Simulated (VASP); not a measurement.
Here is a VASP 6.6.1 calculation.

File INCAR:

```
SYSTEM = SrIr2
ALGO = Normal ; EDIFF = 1E-6
ENCUT = 500 ; GGA_COMPAT = .FALSE.
ISIF = 2 ; ISMEAR = -1
LASPH = .TRUE. ; LCHARG = .TRUE.
LELF = .TRUE. ; LREAL = .FALSE.
LVHAR = .TRUE. ; LWAVE = .FALSE.
NBANDS = 37 ; NELM = 120
PREC = Accurate ; SIGMA = 0.01
```

Contents of KPOINTS:

```
k-points
0
G
  6 6 6
  0 0 0
```

POSCAR

```
SrIr2
1.0
    0.0000000000      3.7847331541      3.7847331541
    3.7847331541      0.0000000000      3.7847331541
    3.7847331541      3.7847331541      0.0000000000
Sr Ir
2 4
Direct
    0.0000000000      0.0000000000      0.0000000000
    0.2500000000      0.2500000000      0.2500000000
    0.6250000000      0.6250000000      0.6250000000
    0.1250000000      0.6250000000      0.6250000000
    0.6250000000      0.6250000000      0.1250000000
    0.6250000000      0.1250000000      0.6250000000
```

Potentials or basis: VASP PAW LDA potentials, release 64 (Sr_sv, Ir).

Command:

```sh
$ cat potpaw_LDA.64/Sr_sv/POTCAR potpaw_LDA.64/Ir/POTCAR > POTCAR
$ mpirun -np 1 vasp_std > vasp.out
```

(1) What does it give for the pressure?

(2) Predict the band gap on the k mesh.

Answers

(1) 2.0 GPa.

(2) zero (bands 28 and 29 overlap by 0.97 eV).

Caveat: spin-orbit coupling is left out, which moves the levels of the heavy elements.

The LDA single point behind this (6 atoms in its input) took 40 s on one MPI rank of Intel Xeon 8481C. The host was shared, so the time is rough.
